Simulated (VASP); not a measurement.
# CaF3 (Cm) in VASP: notebook

Runs on CaF3. Level: LDA. Tasks: single point.

Program: VASP 6.6.1. These are calculated values, not measurements. Logs are shortened: lines on timing, memory, paths and dates and some standing lists are left out, and cuts for length are marked.

### 1 The cell of the first run

It takes space group Cm (No. 8, monoclinic). Conventional cell: a = 7.482 Å, b = 3.799 Å, c = 3.799 Å, α = 90.00°, β = 120.51°, γ = 90.00°. Within 3.3 Å of Ca (site symmetry m) lie 14 F at 2.47 to 3.22 Å. F (site symmetry m) has 4 Ca at 2.49 Å and 10 F at 2.49 to 3.22 Å within 3.3 Å. F (site symmetry m) has 4 Ca at 2.47 to 2.51 Å and 10 F at 2.47 to 3.22 Å within 3.3 Å. F (site symmetry m) has 8 F at 2.47 to 2.51 Å and 6 Ca at 2.69 to 3.22 Å within 3.3 Å.

### 2 Single point, LDA

INCAR reads:

```
  ALGO = Normal
  EDIFF = 1E-6
  ENCUT = 520
  GGA = CA
  ISIF = 2
  ISMEAR = -1
  LASPH = True
  LCHARG = False
  LREAL = False
  LWAVE = False
  NBANDS = 24
  NELM = 60
  PREC = Accurate
  SIGMA = 0.1
```

KPOINTS reads:

```
k-points
0
Gamma
  9 9 9
```

POSCAR reads:

```
CaF3
1.0
   -1.8994070000      1.8994070000      3.2226830000
    1.8994070000     -1.8994070000      3.2226830000
    1.8994070000      1.8994070000     -3.2226830000
Ca F
1 3
Direct
    0.0000000000      0.0000000000      0.0000000000
    0.7500000000      0.2500000000      0.5000000000
    0.2565810013      0.7500000000      0.5065810013
    0.5000000000      0.5000000000      0.0000000000
```

Potentials or basis: VASP PAW LDA potentials, release 64 (Ca_sv, F).

Run with:

```sh
$ cat potpaw_LDA.64/Ca_sv/POTCAR potpaw_LDA.64/F/POTCAR > POTCAR
$ mpirun -np 1 vasp_std > vasp.out
```

OUTCAR:

```text
EDIFF = 1E-6
   ENCUT = 520
   GGA = CA
   ISIF = 2
   ISMEAR = -1
   LASPH = True
   LREAL = False
   NELM = 60
   PREC = Accurate

 ion  position               nearest neighbor table
   1  0.000  0.000  0.000-   3 2.47   2 2.49   2 2.49   2 2.49   2 2.49   3 2.49   3 2.49   3 2.51

   2  0.750  0.250  0.500-   1 2.49   1 2.49   1 2.49   1 2.49
   3  0.257  0.750  0.507-   1 2.47   1 2.49   1 2.49   1 2.51
   4  0.500  0.500  0.000-

  LATTYP: Found a body centered tetragonal cell.
 ALAT       =     3.7988140000
 C/A-ratio  =     1.6966784897

  Lattice vectors:

 A1 = (  -1.8994070000,   1.8994070000,   3.2226830000)
 A2 = (   1.8994070000,  -1.8994070000,   3.2226830000)
 A3 = (   1.8994070000,   1.8994070000,  -3.2226830000)

Analysis of symmetry for initial positions (statically):
=====================================================================
 Subroutine PRICEL returns:
 Original cell was already a primitive cell.

 Routine SETGRP: Setting up the symmetry group for a
 body centered tetragonal supercell.

 Subroutine GETGRP returns: Found  2 space group operations
 (whereof  2 operations were pure point group operations)
 out of a pool of 16 trial point group operations.

The static configuration has the point symmetry C_1h.

Analysis of symmetry for dynamics (positions and initial velocities):
=====================================================================
 Subroutine PRICEL returns:
 Original cell was already a primitive cell.

 Routine SETGRP: Setting up the symmetry group for a
 body centered tetragonal supercell.

 Subroutine GETGRP returns: Found  2 space group operations
 (whereof  2 operations were pure point group operations)
 out of a pool of 16 trial point group operations.

The dynamic configuration has the point symmetry C_1h.

 Subroutine INISYM returns: Found  2 space group operations
 (whereof  2 operations are pure point group operations),
 and found     1 'primitive' translations

----------------------------------------------------------------------------------------

                                     Primitive cell

  volume of cell :      46.5065

  direct lattice vectors                    reciprocal lattice vectors
    -1.899407000  1.899407000  3.222683000     0.000000000  0.263240053  0.155150227
     1.899407000 -1.899407000  3.222683000     0.263240053  0.000000000  0.155150227
     1.899407000  1.899407000 -3.222683000     0.263240053  0.263240053  0.000000000

  length of vectors
     4.195375981  4.195375981  4.195375981     0.305560008  0.305560008  0.372277654

  position of ions in fractional coordinates (direct lattice)
     0.000000000  0.000000000  0.000000000
     0.750000000  0.250000000  0.500000000
     0.256581001  0.750000000  0.506581001
     0.500000000  0.500000000  0.000000000

  ion indices of the primitive-cell ions
   primitive index   ion index
                 1           1
                 2           2
                 3           3
                 4           4

----------------------------------------------------------------------------------------

 KPOINTS: k-points

Automatic generation of k-mesh.
 Grid dimensions read from file:
 generate k-points for:    9    9    9

 Generating k-lattice:

  Cartesian coordinates                     Fractional coordinates (reciprocal lattice)
     0.000000000  0.029248895  0.017238914     0.111111111  0.000000000 -0.000000000
     0.029248895  0.000000000  0.017238914     0.000000000  0.111111111 -0.000000000
     0.029248895  0.029248895  0.000000000     0.000000000  0.000000000  0.111111111

  Length of vectors
     0.033951112  0.033951112  0.041364184

  Shift w.r.t. Gamma in fractional coordinates (k-lattice)
     0.000000000  0.000000000  0.000000000

 Subroutine IBZKPT returns following result:
 ===========================================

 Found    205 irreducible k-points:

 Following reciprocal coordinates:
            Coordinates               Weight
  0.000000  0.000000  0.000000      1.000000
  0.111111  0.000000  0.000000      2.000000
  0.000000  0.111111  0.000000      4.000000
  0.000000  0.111111 -0.111111      2.000000
  0.222222  0.000000  0.000000      2.000000
  0.000000  0.222222  0.000000      4.000000
[... 16 lines left out ...]
  0.444444  0.000000 -0.333333      4.000000
  0.444444  0.111111  0.000000      4.000000
 [... further k-points ...]
   k-points           NKPTS =    205   k-points in BZ     NKDIM =    205   number of bands    NBANDS=     24
   number of dos      NEDOS =    301   number of ions     NIONS =      4
   total plane-waves  NPLWV =  32768
   dimension x,y,z NGX =    32 NGY =   32 NGZ =   32
   dimension x,y,z NGXF=    64 NGYF=   64 NGZF=   64
   ions per type =               1   3
   NGX,Y,Z   is equivalent  to a cutoff of  12.68, 12.68, 12.68 a.u.
   NGXF,Y,Z  is equivalent  to a cutoff of  25.36, 25.36, 25.36 a.u.
 SYSTEM =  unknown system
   PREC   = accura    normal or accurate (medium, high low for compatibility)
   ISTART =      0    job   : 0-new  1-cont  2-samecut
   ICHARG =      2    charge: 1-file 2-atom 10-const
   ISPIN  =      1    spin polarized calculation?
   LNONCOLLINEAR =      F non collinear calculations
   LSORBIT =      F    spin-orbit coupling
   LASPH  =      T    aspherical Exc in radial PAW
   ENCUT  =  520.0 eV  38.22 Ry    6.18 a.u.   7.80  7.80  7.80*2*pi/ulx,y,z
   NELM   =     60;   NELMIN=  2; NELMDL= -5     # of ELM steps
   EDIFF  = 0.1E-05   stopping-criterion for ELM
   LREAL  =      F    real-space projection
   EDIFFG = 0.1E-04   stopping-criterion for IOM
   NSW    =      0    number of steps for IOM
   IBRION =     -1    ionic relax: 0-MD 1-quasi-New 2-CG
   NFREE  =      0    steps in history (QN), initial steepest desc. (CG)
   ISIF   =      2    stress and relaxation
   ISYM   =      2    0-nonsym 1-usesym 2-fastsym
   POTIM  = 0.5000    time-step for ionic-motion
   TEBEG  =    0.0;   TEEND  =   0.0 temperature during run
   PSTRESS=    0.0 pullay stress
   NELECT =      31.0000    total number of electrons
   NUPDOWN=      -1.0000    fix difference up-down
   EMIN   =  10.00;   EMAX   =-10.00  energy-range for DOS
   EFERMI =   0.00;   METHOD = LEGACY
   ISMEAR =    -1;   SIGMA  =   0.10  broadening in eV -4-tet -1-fermi 0-gaus
   EFERMI_NEDOS =   21; number of points for ismear=-14 and -15
   IALGO  =     38    algorithm
   IMIX   =      4    mixing-type and parameters
     AMIX     =   0.40;   BMIX     =  1.00
     AMIX_MAG =   1.60;   BMIX_MAG =  1.00
  volume/ion in A,a.u.               =      11.63        78.46
  Fermi-wavevector in a.u.,A,eV,Ry     =   1.430071  2.702442 27.825305  2.045102
  Thomas-Fermi vector in A             =   2.549956
   LORBIT       =      0    0 simple, 1 ext, 2 COOP (PROOUT), +10 PAW based schemes
   GGA     = CA    functional components
   LHFCALC =     F    Hartree Fock is set to
   AEXX    =    0.0000 exact exchange contribution
   IVDW    =     0    specifies the selected vdW correction
   LEPSILON=     F    determine dielectric tensor
   LRPA    =     F    only Hartree local field effects (RPA)
 non-spin polarized calculation
  energy-cutoff  :      520.00
  volume of cell :       46.51
 maximum number of plane-waves:      1263
   NGX = 15   NGY = 15   NGZ = 15

 number of electron      31.0000008 magnetization

 Free energy of the ion-electron system (eV)
  ---------------------------------------------------
  ext. energy  EPLUGINS =         0.00000000
  ---------------------------------------------------
  free energy    TOTEN  =       -20.17579591 eV

  energy without entropy =      -19.95995730  energy(sigma->0) =      -20.06787661

 E-fermi :  -0.9159     XC(G=0): -11.1701

 val. band max:       -0.9178958440   @ k =   0.4444  -0.2222   0.2222
 cond. band min:      -0.9146262773   @ k =  -0.0000  -0.1111  -0.3333
 fundamental gap:      0.0032695666
 Fermi energy:        -0.9158942335

 k-point     1 :       0.0000    0.0000    0.0000
  band No.  band energies     occupation
      1     -37.0597      2.00000
      2     -21.3157      2.00000
      3     -20.0136      2.00000
      4     -19.7339      2.00000
      5     -18.2994      2.00000
      6     -18.2937      2.00000
[... 16 lines left out ...]
     23      15.9193      0.00000
     24      17.7744      0.00000

 k-point     2 :       0.1111    0.0000    0.0000
  band No.  band energies     occupation
      1     -37.0574      2.00000
      2     -21.3086      2.00000
      3     -20.0385      2.00000
      4     -19.7691      2.00000
      5     -18.2970      2.00000
      6     -18.2939      2.00000
[... 16 lines left out ...]
     23      15.7775      0.00000
     24      17.3117      0.00000

 k-point     3 :       0.0000    0.1111    0.0000
  band No.  band energies     occupation
      1     -37.0574      2.00000
      2     -21.3071      2.00000
      3     -20.0391      2.00000
      4     -19.7693      2.00000
      5     -18.2964      2.00000
      6     -18.2935      2.00000
[... 16 lines left out ...]
     23      15.7709      0.00000
     24      17.3188      0.00000

 k-point     4 :       0.0000    0.1111   -0.1111
  band No.  band energies     occupation
      1     -37.0574      2.00000
      2     -21.3058      2.00000
      3     -20.0395      2.00000
      4     -19.7695      2.00000
      5     -18.2950      2.00000
      6     -18.2938      2.00000
[... 16 lines left out ...]
     23      15.7653      0.00000
     24      17.3286      0.00000

 k-point     5 :       0.2222    0.0000    0.0000
  band No.  band energies     occupation
      1     -37.0514      2.00000
      2     -21.2778      2.00000
      3     -20.1215      2.00000
      4     -19.8583      2.00000
      5     -18.2951      2.00000
      6     -18.2945      2.00000
[... 16 lines left out ...]
     23      15.3410      0.00000
     24      16.2706      0.00000

 k-point     6 :       0.0000    0.2222    0.0000
  band No.  band energies     occupation
      1     -37.0514      2.00000
      2     -21.2723      2.00000
      3     -20.1240      2.00000
      4     -19.8590      2.00000
      5     -18.2955      2.00000
      6     -18.2932      2.00000
[... 16 lines left out ...]
     23      15.3134      0.00000
     24      16.2960      0.00000
[... 379 lines left out ...]
 k-point    21 :       0.0000    0.4444   -0.1111
  band No.  band energies     occupation
      1     -37.0420      2.00000
      2     -21.1413      2.00000
      3     -20.3152      2.00000
      4     -20.0368      2.00000
      5     -18.2896      2.00000
      6     -18.2766      2.00000
[... 16 lines left out ...]
     23      14.0241      0.00000
     24      15.3937      0.00000

 k-point    22 :       0.1111    0.3333   -0.4444
  band No.  band energies     occupation
      1     -37.0421      2.00000
      2     -21.1295      2.00000
      3     -20.3242      2.00000
      4     -20.0367      2.00000
      5     -18.2901      2.00000
      6     -18.2751      2.00000
[... 16 lines left out ...]
     23      13.9991      0.00000
     24      15.4315      0.00000

 k-point    23 :       0.4444    0.0000   -0.3333
  band No.  band energies     occupation
      1     -37.0419      2.00000
      2     -21.1458      2.00000
      3     -20.3157      2.00000
      4     -20.0338      2.00000
      5     -18.2916      2.00000
      6     -18.2761      2.00000
[... 16 lines left out ...]
     23      14.0465      0.00000
     24      15.4101      0.00000

 k-point    24 :       0.4444    0.1111    0.0000
  band No.  band energies     occupation
      1     -37.0384      2.00000
      2     -21.0887      2.00000
      3     -20.4156      2.00000
      4     -20.0661      2.00000
      5     -18.3005      2.00000
      6     -18.2681      2.00000
[... 16 lines left out ...]
     23      12.7138      0.00000
     24      15.1986      0.00000

 [... further k-points ...]

------------------------ aborting loop because EDIFF is reached ----------------------------------------

  FORCE on cell =-STRESS in cart. coord.  units (eV):
  Direction    XX          YY          ZZ          XY          YZ          ZX
  --------------------------------------------------------------------------------------
  -------------------------------------------------------------------------------------
  Total       -2.4131639     -2.4114034     -2.8100478      0.0000000      0.0024208      0.0000000
  in kB      -83.1349703    -83.0743222    -96.8078651      0.0000000      0.0833967      0.0000000
  external PRESSURE =     -87.6723859 kB  Pullay stress =       0.0000000 kB

 VOLUME and BASIS-vectors are now :
 -----------------------------------------------------------------------------
  energy-cutoff  :      520.00
  volume of cell :       46.51
      direct lattice vectors                 reciprocal lattice vectors
    -1.899407000  1.899407000  3.222683000     0.000000000  0.263240053  0.155150227
     1.899407000 -1.899407000  3.222683000     0.263240053  0.000000000  0.155150227
     1.899407000  1.899407000 -3.222683000     0.263240053  0.263240053  0.000000000

 POSITION                                       TOTAL-FORCE (eV/Angst)
 -----------------------------------------------------------------------------------
      0.00000      0.00000      0.00000         0.000000      0.006852      0.001402
      0.00000      1.89941      1.61134         0.000000      0.010717      0.000281
      1.89941      0.02500      1.61134         0.000000     -0.018535     -0.001596
      0.00000      0.00000      3.22268        -0.000000      0.000965     -0.000087
 -----------------------------------------------------------------------------------
    total drift:                               -0.000000     -0.000007     -0.000026

  FREE ENERGIE OF THE ION-ELECTRON SYSTEM (eV)
  ---------------------------------------------------
  free  energy   TOTEN  =       -20.1757959080 eV

  energy  without entropy=      -19.9599573040  energy(sigma->0) =      -20.06787661
```

It took 2.5 min on 1 thread of Intel Xeon 6975P-C (Granite Rapids), shared host; peak memory 0.3 GiB.

What came out:

* Free energy: -20.1758 eV
* Pressure: -8.8 GPa
* Largest force: 0.019 eV/Å
* Band gap on the k mesh: zero (an odd number of electrons rules out a gap without spin polarisation)

Forces in eV/Å, atoms in the order of the input:
```
Ca   0.000  0.007  0.001
F    0.000  0.011  0.000
F    0.000 -0.019 -0.002
F    0.000  0.001  0.000
```

Stress tensor (GPa, compression positive):
```
-8.31  0.00  0.00
 0.00 -8.31  0.01
 0.00  0.01 -9.68
```

Levels at points of the mesh, in eV from the Fermi level:
| k point | band 12 | band 13 | band 14 | band 15 | band 16 | band 17 | band 18 | band 19 | band 20 | band 21 |
| --- | --- | --- | --- | --- | --- | --- | --- | --- | --- | --- |
| (0.00, 0.00, 0.00) | -1.66 | -1.66 | -0.10 | -0.04 | -0.03 | 7.84 | 8.51 | 8.72 | 9.32 | 10.09 |

Caveat: the cell stands under tension; an odd number of electrons without spin polarisation forces a metal; a magnetic or distorted state may lie lower.

### 3 Single point, LDA

INCAR reads:

```
SYSTEM = CaF3
  PREC = Accurate
  ENCUT = 520
  EDIFF = 1E-6
  ISMEAR = -1
  SIGMA = 0.1
  LREAL = .False.
  LASPH = .True.
  NELM = 60
  ALGO = Normal
  ISIF = 2
  LWAVE = .False.
  LCHARG = .False.
  NBANDS = 24
```

KPOINTS reads:

```
Automatic mesh
0
Gamma
  9 9 9
  0 0 0
```

POSCAR, as its differences from that of step 2:

```diff
@@ -10,3 +10,3 @@
     0.7500000000      0.2500000000      0.5000000000
-    0.2565810013      0.7500000000      0.5065810013
+    0.2631620027      0.7500000000      0.5131620027
     0.5000000000      0.5000000000      0.0000000000
```

Potentials or basis: VASP PAW LDA potentials, release 64 (Ca_sv, F).

Run with:

```sh
$ cat potpaw_LDA.64/Ca_sv/POTCAR potpaw_LDA.64/F/POTCAR > POTCAR
$ mpirun -np 1 vasp_std > vasp.out
```

Wall time 1.9 min (1 thread of Intel Xeon 6975P-C (Granite Rapids), shared host); peak memory 0.3 GiB.

Results (log left out):

```yaml
Free_energy: -20.1751 eV
Pressure: -8.7 GPa
Largest_force: 0.039 eV/Å
Band_gap_on_the_k_mesh: zero (an odd number of electrons rules out a gap without spin polarisation)
```

Forces on the atoms (eV/Å):
```
Ca   0.000  0.014  0.006
F    0.000  0.022  0.001
F    0.000 -0.039 -0.006
F    0.000  0.003  0.000
```

Stress tensor (GPa, compression positive):
```
-8.29  0.00  0.00
 0.00 -8.27  0.02
 0.00  0.02 -9.67
```

Levels at points of the mesh, in eV from the Fermi level:
| k point | band 13 | band 14 | band 15 | band 16 | band 17 | band 18 | band 19 | band 20 |
| --- | --- | --- | --- | --- | --- | --- | --- | --- |
| (0.00, 0.00, 0.00) | -1.65 | -0.12 | -0.04 | -0.02 | 7.84 | 8.51 | 8.72 | 9.32 |

Caveat: the cell stands under tension; an odd number of electrons without spin polarisation forces a metal; a magnetic or distorted state may lie lower.
